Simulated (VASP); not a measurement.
Set up this calculation in VASP 6.6.1, as the native input.

- Task: relaxation of the atoms
- Functional: PBE
- Potentials or basis: VASP PAW PBE potentials, release 64 (Re, F)
- Cutoff: 520 eV
- k mesh: 4 × 4 × 1
- Occupations: gaussian, width 0.15 eV
- Spin: no spin polarisation
- Dipole correction: no
- Atoms held fixed (from 0): [0, 1, 2, 3]
- Further INCAR settings: ALGO = Normal; EDIFF = 1e-07; IBRION = 2; EDIFFG = -0.03; NSW = 80

The structure of Re12F lies in POSCAR:

```
Re12F
1.0
    5.5200000000      0.0000000000      0.0000000000
    2.7600000000      4.7804600000      0.0000000000
    0.0000000000      0.0000000000     17.4574000000
Re F
12 1
Selective dynamics
Direct
    0.0000000000      0.0000000000      0.0572823000  F F F
    0.5000000000      0.0000000000      0.0572823000  F F F
    0.0000000000      0.5000000000      0.0572823000  F F F
    0.5000000000      0.5000000000      0.0572823000  F F F
   -0.1666667000      0.3333333000      0.1849474000  T T T
    0.3333333000      0.3333333000      0.1849474000  T T T
   -0.1666667000      0.8333333000      0.1849474000  T T T
    0.3333333000      0.8333333000      0.1849474000  T T T
    0.0000000000      0.0000000000      0.3126124000  T T T
    0.5000000000      0.0000000000      0.3126124000  T T T
    0.0000000000      0.5000000000      0.3126124000  T T T
    0.5000000000      0.5000000000      0.3126124000  T T T
    0.7255616000      0.0201164000      0.4082739000  T T T
```

The input as run:

INCAR

```
PREC     = Accurate       # precision mode
ENCUT    = 520            # plane-wave cutoff, eV
EDIFF    = 1E-7           # SCF threshold, eV
ISMEAR   = 0              # smearing method
SIGMA    = 0.15           # smearing width, eV
LREAL    = F              # projectors in reciprocal space
LASPH    = T              # aspherical terms in the spheres
NELM     = 100            # most SCF steps
ALGO     = Normal         # electronic algorithm
ISIF     = 2              # what is computed and relaxed
LWAVE    = F              # write WAVECAR
LCHARG   = F              # write CHGCAR
GGA      = PE             # functional
IBRION   = 2              # ionic algorithm
NSW      = 80             # ionic steps
EDIFFG   = -0.03          # ionic threshold
KPAR     = 4
```

KPOINTS

```
Automatic mesh
0
Gamma
  4 4 1
```

Potentials or basis: VASP PAW PBE potentials, release 64 (Re, F).

Launch:

```bash
$ cat potpaw_PBE.64/Re/POTCAR potpaw_PBE.64/F/POTCAR > POTCAR
$ mpirun -np 4 vasp_std > vasp.out
```

Results of the run:

- Energy gained by relaxing: 23.9 meV/atom
- Ionic steps: 21
- Band gap on the k mesh: zero (an odd number of electrons rules out a gap without spin polarisation)

Caveat: there is no dipole correction, which matters where the two faces differ; spin-orbit coupling is left out, which moves the levels of the heavy elements.

Wall time 67 min on 4 MPI ranks on Intel(R) Xeon(R) Platinum 8375C CPU @ 2.90GHz (Ice Lake), on a shared host, peak memory 0.72 GiB a rank.
